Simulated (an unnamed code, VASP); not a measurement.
# One calculation of Ga3AsP2, two programs

File INCAR:

```
  ALGO = Normal
  EDIFF = 1E-6
  ENCUT = 520
  GGA = PE
  ISIF = 2
  ISMEAR = 0
  LASPH = True
  LCHARG = False
  LREAL = False
  LWAVE = False
  NBANDS = 36
  NELM = 60
  PREC = Accurate
  SIGMA = 0.01
```

KPOINTS

```
k-points
0
Gamma
  12 12 4
```

The input POSCAR:

```
Ga3AsP2
1.0
    3.9059637253      0.0000000000      0.0000000000
   -1.9529818627      3.3826638124      0.0000000000
    0.0000000000      0.0000000000      9.5621795772
P As Ga
2 1 3
Direct
    0.0000000000      0.0000000000      0.0030602821
    0.3333333333      0.6666666667      0.3305233904
    0.6666666667      0.3333333333      0.6663422600
    0.3333333333      0.6666666667      0.0832499796
    0.6666666667      0.3333333333      0.4103402510
    0.0000000000      0.0000000000      0.7564838369
```

Input for the unnamed code:

```yaml
crystal:
  lattice:
    - [3.9059637253, 0.0, 0.0]
    - [-1.9529818627, 3.3826638124, 0.0]
    - [0.0, 0.0, 9.5621795772]
  atoms:
    - { symbol: P, position: [0.0, 0.0, 0.0030602821] }
    - { symbol: P, position: [0.3333333333, 0.6666666667, 0.3305233904] }
    - { symbol: As, position: [0.6666666667, 0.3333333333, 0.66634226] }
    - { symbol: Ga, position: [0.3333333333, 0.6666666667, 0.0832499796] }
    - { symbol: Ga, position: [0.6666666667, 0.3333333333, 0.410340251] }
    - { symbol: Ga, position: [0.0, 0.0, 0.7564838369] }
kpoints:
  mp_grid: { grid: [12, 12, 4] }
  band_path:
    path:
      - [0.0, 0.0, 0.0]
      - [0.5, 0.0, 0.0]
      - [0.3333333333, 0.3333333333, 0.0]
      - [0.0, 0.0, 0.5]
      - [0.5, 0.0, 0.5]
      - [0.3333333333, 0.3333333333, 0.5]
    npoints: 1
hamiltonian:
  xc: pbe
scf:
  occupations: { method: fixed }
  n_extra_bands: 5
output:
  forces: true
  stress: true
  eigenvalues: true
```

Alike in both runs: task single point; functional PBE; k mesh 12 × 12 × 4; no spin polarisation.

|  | VASP | unnamed code |
| --- | --- | --- |
| version | VASP 6.6.1 | unnamed code |
| potentials or method | VASP PAW PBE potentials, release 64 (P, As, Ga_d) | plane waves, PAW |
| plane-wave cutoff (eV) | 520 | 420 |
| occupations | gaussian, width 0.01 eV | fixed |
| valence electrons in the cell | 54 | 64 |

|  | VASP | unnamed code | unnamed code less VASP |
| --- | --- | --- | --- |
| gap on the k mesh at the Fermi level (eV) | 1.22 | 1.22 | +0.003 |
| pressure (GPa) | 2.7 | 2.6 | -0.09 |
| traceless stress, the component that is largest in VASP (GPa) | 0.09 | 0.09 | +0.002 |
| rms of the force components (eV/Å) | 0.024 | 0.019 | -0.0049 |

Atom by atom the forces differ by 0.006 eV/Å (rms over components). VASP's potentials hold 54 valence electrons a cell and the unnamed code's 64, so a difference there can come from the potentials and not from the codes.

How long it took:

|  | unnamed code | VASP |
| --- | --- | --- |
| wall time | 8.1 s | not given |
| run on | 2 threads | 1 core |
| processor | Intel Xeon 6975P-C (Granite Rapids) | Intel Xeon 8259CL |
| launch command | `dft run input.yaml --threads 2 --pin off --max-ram 3686MiB --backend cpu --events-out ev --progress --plain --runs-dir out` | `mpirun -np 1 vasp_std > vasp.out` |

Each time is that of a single run on a shared host, so it is rough. A time includes anything else that the run computed. The unnamed code was a development build.
